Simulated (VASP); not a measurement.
# TiO2 (P4_2/mnm) in VASP: relaxation of the atoms with PBE

Aim: the relaxation of the atoms of TiO2 with PBE.

Everything below comes from runs of VASP 6.6.1. Logs are shortened: lines on timing, memory, paths and dates and some standing lists are left out, and cuts for length are marked.

## (1) The cell of the first run

Symmetry: P4_2/mnm, No. 136, tetragonal system. The conventional cell has a = 4.594 Å, b = 4.594 Å, c = 2.870 Å, α = 90.00°, β = 90.00°, γ = 90.00°. Within 2.5 Å of Ti (site symmetry mmm) lie 6 O at 1.92 to 1.98 Å. Within 2.6 Å of O (site symmetry m2m) lie 3 Ti at 1.92 to 1.98 Å and 1 O at 2.54 Å.

## (2) Relaxation of the atoms, PBE (z stretched by -3 %)

File INCAR:

```
ALGO = Normal ; EDIFF = 1E-7
EDIFFG = -0.02 ; ENCUT = 520
GGA = PE ; IBRION = 2
ISIF = 2 ; ISMEAR = -1
LASPH = True ; LCHARG = False
LREAL = False ; LWAVE = False
NELM = 80 ; NSW = 80
PREC = Accurate ; SIGMA = 0.02
```

File KPOINTS:

```
k-points
0
Gamma
  7 7 10
```

File POSCAR:

```
TiO2
1.0
    4.5940000000      0.0000000000      0.0000000000
    0.0000000000      4.5940000000      0.0000000000
    0.0000000000      0.0000000000      2.8702300000
Ti O
2 4
Direct
    0.0000000000      0.0000000000      0.0000000000
    0.5000000000      0.5000000000      0.5000000000
    0.3042802931      0.3042802931      0.0000000000
    0.1957197069      0.8042802931      0.5000000000
    0.6957197069      0.6957197069      0.0000000000
    0.8042802931      0.1957197069      0.5000000000
```

Potentials or basis: VASP PAW PBE potentials, release 64 (Ti_sv, O).

Started as:

```bash
$ cat potpaw_PBE.64/Ti_sv/POTCAR potpaw_PBE.64/O/POTCAR > POTCAR
$ mpirun -np 1 vasp_std > vasp.out
```

OUTCAR:

```text
EDIFF = 1E-7
   EDIFFG = -0.02
   ENCUT = 520
   GGA = PE
   IBRION = 2
   ISIF = 2
   ISMEAR = -1
   LASPH = True
   LREAL = False
   NELM = 80
   NSW = 80
   PREC = Accurate

 ion  position               nearest neighbor table
   1  0.000  0.000  0.000-   4 1.92   6 1.92   4 1.92   6 1.92   5 1.98   3 1.98
   2  0.500  0.500  0.500-   3 1.92   5 1.92   3 1.92   5 1.92   4 1.98   6 1.98
   3  0.304  0.304  0.000-   2 1.92   2 1.92   1 1.98
   4  0.196  0.804  0.500-   1 1.92   1 1.92   2 1.98
   5  0.696  0.696  0.000-   2 1.92   2 1.92   1 1.98
   6  0.804  0.196  0.500-   1 1.92   1 1.92   2 1.98

  LATTYP: Found a simple tetragonal cell.
 ALAT       =     4.5940000000
 C/A-ratio  =     0.6247779713

  Lattice vectors:

 A1 = (   4.5940000000,   0.0000000000,   0.0000000000)
 A2 = (   0.0000000000,   4.5940000000,   0.0000000000)
 A3 = (   0.0000000000,   0.0000000000,   2.8702300000)

Analysis of symmetry for initial positions (statically):
=====================================================================
 Subroutine PRICEL returns:
 Original cell was already a primitive cell.

 Routine SETGRP: Setting up the symmetry group for a
 simple tetragonal supercell.

 Subroutine GETGRP returns: Found 16 space group operations
 (whereof  8 operations were pure point group operations)
 out of a pool of 16 trial point group operations.

The static configuration has the point symmetry D_2h.
 The point group associated with its full space group is D_4h.

Analysis of symmetry for dynamics (positions and initial velocities):
=====================================================================
 Subroutine PRICEL returns:
 Original cell was already a primitive cell.

 Routine SETGRP: Setting up the symmetry group for a
 simple tetragonal supercell.

 Subroutine GETGRP returns: Found 16 space group operations
 (whereof  8 operations were pure point group operations)
 out of a pool of 16 trial point group operations.

The dynamic configuration has the point symmetry D_2h.
 The point group associated with its full space group is D_4h.

 Subroutine INISYM returns: Found 16 space group operations
 (whereof  8 operations are pure point group operations),
 and found     1 'primitive' translations

----------------------------------------------------------------------------------------

                                     Primitive cell

  volume of cell :      60.5757

  direct lattice vectors                    reciprocal lattice vectors
     4.594000000  0.000000000  0.000000000     0.217675229  0.000000000  0.000000000
     0.000000000  4.594000000  0.000000000     0.000000000  0.217675229  0.000000000
     0.000000000  0.000000000  2.870230000     0.000000000  0.000000000  0.348404135

  length of vectors
     4.594000000  4.594000000  2.870230000     0.217675229  0.217675229  0.348404135

  position of ions in fractional coordinates (direct lattice)
     0.000000000  0.000000000  0.000000000
     0.500000000  0.500000000  0.500000000
     0.304280293  0.304280293  0.000000000
     0.195719707  0.804280293  0.500000000
     0.695719707  0.695719707  0.000000000
     0.804280293  0.195719707  0.500000000

  ion indices of the primitive-cell ions
   primitive index   ion index
                 1           1
                 2           2
                 3           3
                 4           4
                 5           5
                 6           6

----------------------------------------------------------------------------------------

 KPOINTS: k-points

Automatic generation of k-mesh.
 Grid dimensions read from file:
 generate k-points for:    7    7   10

 Generating k-lattice:

  Cartesian coordinates                     Fractional coordinates (reciprocal lattice)
     0.031096461  0.000000000  0.000000000     0.142857143  0.000000000  0.000000000
     0.000000000  0.031096461  0.000000000     0.000000000  0.142857143  0.000000000
     0.000000000  0.000000000  0.034840413     0.000000000  0.000000000  0.100000000

  Length of vectors
     0.031096461  0.031096461  0.034840413

  Shift w.r.t. Gamma in fractional coordinates (k-lattice)
     0.000000000  0.000000000  0.000000000

 Subroutine IBZKPT returns following result:
 ===========================================

 Found     60 irreducible k-points:

 Following reciprocal coordinates:
            Coordinates               Weight
  0.000000  0.000000  0.000000      1.000000
  0.142857  0.000000  0.000000      4.000000
  0.285714  0.000000  0.000000      4.000000
  0.428571  0.000000  0.000000      4.000000
  0.142857  0.142857  0.000000      4.000000
  0.285714  0.142857  0.000000      8.000000
[... 16 lines left out ...]
  0.285714  0.000000  0.200000      8.000000
  0.428571  0.000000  0.200000      8.000000
 [... further k-points ...]
   k-points           NKPTS =     60   k-points in BZ     NKDIM =     60   number of bands    NBANDS=     28
   number of dos      NEDOS =    301   number of ions     NIONS =      6
   total plane-waves  NPLWV =  31104
   dimension x,y,z NGX =    36 NGY =   36 NGZ =   24
   dimension x,y,z NGXF=    72 NGYF=   72 NGZF=   48
   ions per type =               2   4
   NGX,Y,Z   is equivalent  to a cutoff of  13.03, 13.03, 13.90 a.u.
   NGXF,Y,Z  is equivalent  to a cutoff of  26.06, 26.06, 27.80 a.u.
 SYSTEM =  unknown system
   PREC   = accura    normal or accurate (medium, high low for compatibility)
   ISTART =      0    job   : 0-new  1-cont  2-samecut
   ICHARG =      2    charge: 1-file 2-atom 10-const
   ISPIN  =      1    spin polarized calculation?
   LNONCOLLINEAR =      F non collinear calculations
   LSORBIT =      F    spin-orbit coupling
   LASPH  =      T    aspherical Exc in radial PAW
   ENCUT  =  520.0 eV  38.22 Ry    6.18 a.u.   8.54  8.54  5.34*2*pi/ulx,y,z
   NELM   =     80;   NELMIN=  2; NELMDL= -5     # of ELM steps
   EDIFF  = 0.1E-06   stopping-criterion for ELM
   LREAL  =      F    real-space projection
   EDIFFG = -.2E-01   stopping-criterion for IOM
   NSW    =     80    number of steps for IOM
   IBRION =      2    ionic relax: 0-MD 1-quasi-New 2-CG
   NFREE  =      1    steps in history (QN), initial steepest desc. (CG)
   ISIF   =      2    stress and relaxation
   ISYM   =      2    0-nonsym 1-usesym 2-fastsym
   POTIM  = 0.5000    time-step for ionic-motion
   TEBEG  =    0.0;   TEEND  =   0.0 temperature during run
   PSTRESS=    0.0 pullay stress
   NELECT =      48.0000    total number of electrons
   NUPDOWN=      -1.0000    fix difference up-down
   EMIN   =  10.00;   EMAX   =-10.00  energy-range for DOS
   EFERMI =   0.00;   METHOD = LEGACY
   ISMEAR =    -1;   SIGMA  =   0.02  broadening in eV -4-tet -1-fermi 0-gaus
   EFERMI_NEDOS =   21; number of points for ismear=-14 and -15
   IALGO  =     38    algorithm
   IMIX   =      4    mixing-type and parameters
     AMIX     =   0.40;   BMIX     =  1.00
     AMIX_MAG =   1.60;   BMIX_MAG =  1.00
  volume/ion in A,a.u.               =      10.10        68.13
  Fermi-wavevector in a.u.,A,eV,Ry     =   1.514918  2.862779 31.225036  2.294975
  Thomas-Fermi vector in A             =   2.624511
   LORBIT       =      0    0 simple, 1 ext, 2 COOP (PROOUT), +10 PAW based schemes
   GGA     = PE    functional components
   LHFCALC =     F    Hartree Fock is set to
   AEXX    =    0.0000 exact exchange contribution
   IVDW    =     0    specifies the selected vdW correction
   LEPSILON=     F    determine dielectric tensor
   LRPA    =     F    only Hartree local field effects (RPA)
 conjugate gradient relaxation of ions
 non-spin polarized calculation
  energy-cutoff  :      520.00
  volume of cell :       60.58
 maximum number of plane-waves:      1648
 NGX is ok and might be reduce to    36

--------------------------------------- Ionic step        1  -------------------------------------------

 number of electron      48.0000027 magnetization

 Free energy of the ion-electron system (eV)
  ---------------------------------------------------
  ext. energy  EPLUGINS =         0.00000000
  ---------------------------------------------------
  free energy    TOTEN  =       -53.48778434 eV

  energy without entropy =      -53.48778434  energy(sigma->0) =      -53.48778434

------------------------ aborting loop because EDIFF is reached ----------------------------------------

  FORCE on cell =-STRESS in cart. coord.  units (eV):
  Direction    XX          YY          ZZ          XY          YZ          ZX
  --------------------------------------------------------------------------------------
  -------------------------------------------------------------------------------------
  Total        4.4033859      4.4033859      8.3998952      0.0000000      0.0000000      0.0000000
  in kB      116.4658638    116.4658638    222.1701806      0.0000000      0.0000000      0.0000000
  external PRESSURE =     151.7006361 kB  Pullay stress =       0.0000000 kB
[... 65 lines left out ...]
  energy  without entropy=      -53.4933185829  energy(sigma->0) =      -53.49331858

--------------------------------------- Ionic step        3  -------------------------------------------

 number of electron      48.0000017 magnetization

 Free energy of the ion-electron system (eV)
  ---------------------------------------------------
  ext. energy  EPLUGINS =         0.00000000
  ---------------------------------------------------
  free energy    TOTEN  =       -53.49340863 eV

  energy without entropy =      -53.49340863  energy(sigma->0) =      -53.49340863

 E-fermi :   5.6253     XC(G=0): -11.5681

 val. band max:        5.1028666383   @ k =   0.0000   0.0000   0.0000
 cond. band min:       6.9931264957   @ k =   0.0000   0.0000   0.0000
 fundamental gap:      1.8902598574
 Fermi energy:         5.6253166231

 k-point     1 :       0.0000    0.0000    0.0000
  band No.  band energies     occupation
      1     -51.6544      2.00000
      2     -51.6353      2.00000
      3     -27.9941      2.00000
      4     -27.9941      2.00000
      5     -27.8086      2.00000
      6     -27.8086      2.00000
[... 733 lines left out ...]
     27       8.3630      0.00000
     28       8.4136      0.00000

 [... further k-points ...]

------------------------ aborting loop because EDIFF is reached ----------------------------------------

  FORCE on cell =-STRESS in cart. coord.  units (eV):
  Direction    XX          YY          ZZ          XY          YZ          ZX
  --------------------------------------------------------------------------------------
  -------------------------------------------------------------------------------------
  Total        4.1870426      4.1870426      8.0046519      0.0000000      0.0000000      0.0000000
  in kB      110.7437634    110.7437634    211.7163279      0.0000000      0.0000000      0.0000000
  external PRESSURE =     144.4012849 kB  Pullay stress =       0.0000000 kB
[... 21 lines left out ...]
  FREE ENERGIE OF THE ION-ELECTRON SYSTEM (eV)
  ---------------------------------------------------
  free  energy   TOTEN  =       -53.4934086277 eV

  energy  without entropy=      -53.4934086277  energy(sigma->0) =      -53.49340863

 reached required accuracy - stopping structural energy minimisation
```

Run time: 3.2 min. Hardware: 1 thread of Oxide Virtual Turin-like, shared host; peak memory 0.2 GiB.

Results:

```
Free energy               : -53.4934 eV
Energy gained by relaxing : 0.9 meV/atom
Ionic steps               : 3
Pressure after relaxing   : 14.4 GPa
Band gap on the k mesh    : 1.89 eV
```

Step by step:
```
step  energy change (eV)  largest force (eV/Å)  pressure (GPa)
   1              0.0000                0.2571           15.17
   2             -0.0055                0.0322           14.35
   3             -0.0056                0.0003           14.44
```

Final structure:
```
Ti O
1.0
     4.59400    0.00000    0.00000
     0.00000    4.59400    0.00000
     0.00000    0.00000    2.87023
Ti O
2 4
Direct
  0.00000 0.00000 0.00000
  0.50000 0.50000 0.50000
  0.30259 0.30259 0.00000
  0.19741 0.80259 0.50000
  0.69741 0.69741 0.00000
  0.80259 0.19741 0.50000
```

Caveat: the cell differs from its parent crystal (z stretched by -3 %). A k mesh can miss the band edges.
